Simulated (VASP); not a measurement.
Set up this calculation in VASP 6.6.1, as the native input.

| Property | Result |
| --- | --- |
| Task | single point |
| Functional | PBE |
| Potentials or basis | VASP PAW PBE potentials, release 64 (Ba_sv, Zn, O) |
| Cutoff | 520 eV |
| k mesh | 4 × 4 × 4 |
| Occupations | gaussian, width 0.1 eV |
| Spin | collinear spin, ferromagnetic start |
| Starting moments | [0.0, 0.0, 0.0, 1.0, 1.0, 1.0, 1.0, 1.0, 1.0] μB |
| Dipole correction | no |
| Further INCAR settings | ALGO = Normal; EDIFF = 1e-06; NBANDS = 49 |

The structure of BaZn2O6 lies in POSCAR:

```
BaZn2O6
1.0
    0.0000000000      4.1487700200      4.1487700200
    4.1487700200      0.0000000000      4.1487700200
    4.1487700200      4.1487700200      0.0000000000
Ba Zn O
1 2 6
Direct
    0.0000000000      0.0000000000      0.0000000000
    0.7500000000      0.7500000000      0.7500000000
    0.2500000000      0.2500000000      0.2500000000
    0.5000000000      0.0000000000      0.0000000000
    0.0000000000      0.5000000000      0.5000000000
    0.0000000000      0.5000000000      0.0000000000
    0.5000000000      0.0000000000      0.5000000000
    0.0000000000      0.0000000000      0.5000000000
    0.5000000000      0.5000000000      0.0000000000
```

This cell differs from its parent crystal: atoms taken out.

One way to write it, as run:

INCAR

```
PREC = Accurate
ENCUT = 520
EDIFF = 1E-6
ISMEAR = 0
SIGMA = 0.1
LREAL = F
LASPH = T
NELM = 150
ALGO = Normal
ISIF = 2
LWAVE = F
LCHARG = F
ISPIN = 2
MAGMOM = 0 0 0 1 1 1 1 1 1
LORBIT = 11
GGA = PE
NBANDS = 49
```

KPOINTS

```
Automatic mesh
0
Gamma
  4 4 4
```

Potentials or basis: VASP PAW PBE potentials, release 64 (Ba_sv, Zn, O).

Command:

```bash
$ cat potpaw_PBE.64/Ba_sv/POTCAR potpaw_PBE.64/Zn/POTCAR potpaw_PBE.64/O/POTCAR > POTCAR
$ mpirun -np 1 vasp_std > vasp.out
```

It gave:

* Pressure: -3.7 GPa
* Band gap on the k mesh: zero (filled and empty bands overlap)
* Net moment: 5.98 μB per cell
* Site moments: Ba -0.03; Zn +0.11; O +0.81 μB
* Valence electrons inside the program's atomic spheres: Ba 7.86; Zn 10.68; O 4.80

Caveat: the cell differs from its parent crystal (atoms taken out); the cell stands under tension; spin-orbit coupling is left out, which moves the levels of the heavy elements.

Run time: 4.6 min on 1 thread of Intel Xeon 8481C, with other jobs on the host, peak memory 0.45 GiB.
